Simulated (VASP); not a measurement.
Here is a VASP 6.6.1 calculation.

The input INCAR:

```
SYSTEM = TiTe2
PREC     = Accurate       ! precision mode
ENCUT    = 520            ! plane-wave cutoff, eV
EDIFF    = 1E-7           ! SCF threshold, eV
ISMEAR   = -1             ! smearing method
SIGMA    = 0.02           ! smearing width, eV
LREAL    = .FALSE.        ! projectors in reciprocal space
LASPH    = .TRUE.         ! aspherical terms in the spheres
NELM     = 100            ! most SCF steps
ALGO     = Normal         ! electronic algorithm
ISIF     = 2              ! what is computed and relaxed
LWAVE    = .FALSE.        ! write WAVECAR
LCHARG   = .FALSE.        ! write CHGCAR
LDIPOL   = .TRUE.       
IDIPOL   = 3            
DIPOL    = 0.5 0.5 0.285
GGA      = CA             ! functional
NBANDS   = 19             ! bands
```

The input KPOINTS:

```
regular mesh
0
G
  12 12 1
  0 0 0
```

Contents of POSCAR:

```
TiTe2
1.0
    3.6146153661      0.0000000000      0.0000000000
   -1.8073076831      3.1303487320      0.0000000000
    0.0000000000      0.0000000000     31.5739865632
Ti Te
1 2
Direct
    0.3333333333      0.6666666667      0.2850447783
    0.6666666667      0.3333333333      0.3413841920
    0.6666666667      0.3333333333      0.2287053646
```

Potentials or basis: VASP PAW LDA potentials, release 64 (Ti_sv, Te).

The run is started by

```console
$ cat potpaw_LDA.64/Ti_sv/POTCAR potpaw_LDA.64/Te/POTCAR > POTCAR
$ mpirun -np 1 vasp_std > vasp.out
```

Problem. What does it give for the band gap on the k mesh?

Solution. Zero (bands 12 and 13 overlap by 0.11 eV).

Problem. What does it give for the largest force?

Solution. 0.044 eV/Å.

Forces in eV/Å, atoms in the order of the input:
```
Ti   0.000  0.000  0.000
Te   0.000  0.000  0.044
Te   0.000  0.000 -0.044
```

Caveat: spin-orbit coupling is left out, which moves the levels of the heavy elements.

Cost: the LDA single point behind this (3 atoms in its input) took 4.4 min of wall time on one MPI rank of Intel Xeon Platinum 8375C (Ice Lake). The host was shared with other jobs.
